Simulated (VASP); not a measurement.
Set up this calculation in VASP 6.6.1, as the native input.

```yaml
Task: electric field gradients
Functional: LDA
Potentials_or_basis: VASP PAW LDA potentials, release 64 (Sr_sv, Tl_d)
Cutoff: 400 eV
k_mesh: 8 × 8 × 8
Occupations: fermi-dirac, width 0.05 eV
Spin: no spin polarisation
Dipole_correction: no
Further_INCAR_settings: ALGO = Normal; EDIFF = 1e-08; NBANDS = 18
```

The structure of SrTl lies in POSCAR:

```
SrTl
1.0
    4.0320000000      0.0000000000      0.0000000000
    0.0000000000      4.0320000000      0.0000000000
    0.0000000000      0.0000000000      4.0723200000
Sr Tl
1 1
Direct
    0.0000000000      0.0000000000      0.0000000000
    0.5000000000      0.5000000000      0.5000000000
```

This cell differs from its parent crystal: zz strain of +1 %.

The input as run:

INCAR

```
ALGO = Normal
EDIFF = 1E-8
ENCUT = 400
GGA_COMPAT = F
ISIF = 2
ISMEAR = -1
LASPH = T
LCHARG = F
LEFG = T
LREAL = F
LWAVE = F
NBANDS = 18
NELM = 120
PREC = Accurate
SIGMA = 0.05
```

KPOINTS

```
k-points
0
Gamma
  8 8 8
```

Potentials or basis: VASP PAW LDA potentials, release 64 (Sr_sv, Tl_d).

Run with:

```console
$ cat potpaw_LDA.64/Sr_sv/POTCAR potpaw_LDA.64/Tl_d/POTCAR > POTCAR
$ mpirun -np 1 vasp_std > vasp.out
```

It gave:

```yaml
Pressure: -2.1 GPa
Band_gap_on_the_k_mesh: zero (an odd number of electrons rules out a gap without spin polarisation)
Largest_electric_field_gradient_by_atom: Sr -1.0; Tl -10.9 V/Å²
```

Caveat: the cell differs from its parent crystal (zz strain of +1 %); without QUAD_EFG the Cq values of the log hold for a quadrupole moment of 1 mb, not for the nuclei; spin-orbit coupling is left out, which moves the levels of the heavy elements.

It took 39 s on 1 thread of Intel Xeon 8481C, with other jobs on the host, peak memory 0.18 GiB.
